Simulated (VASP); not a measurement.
Runs of VASP 6.6.1 on Sr. The structure is that of space group Pm-3m (No. 221), or close to it. The cells are those of the table. This isn't the form of Sr at room conditions, which is fcc.

| cell | gap on the mesh (eV) | pressure (GPa) |
| --- | --- | --- |
| a = 3.810 Å, 1 atom | none | -0.9 |
| a = 3.764 Å, 1 atom | none | -0.6 |
| a = 3.568 Å, 1 atom | none | 0.7 |
| a = 3.717 Å, 1 atom | none | -0.4 |
| a = 3.669 Å, 1 atom | none | (a) |
| a = 3.516 Å, 1 atom | none | (b) |

Alike in all rows: task single point; level LDA; potentials or basis VASP PAW LDA potentials, release 64 (Sr_sv); no spin polarisation; k mesh 10 × 10 × 10; cutoff (eV) 500; smearing fermi-dirac 0.1 eV.

Question: Estimate the missing entries.

Answer: (a) -0.1; (b) 1.3.

A k mesh can miss the band edges, and the runs leave out spin-orbit coupling on Sr.

A gap of «none» marks levels without a gap at the run's occupations.

Time and hardware: 6 timed runs behind this (LDA single point) took 11 to 28 s of wall time each (median 16 s), on one MPI rank of Intel Xeon (Emerald Rapids) or Intel Xeon 8481C. Launch command: `mpirun -np 1 vasp_std > vasp.out`. The hosts were shared with other jobs.
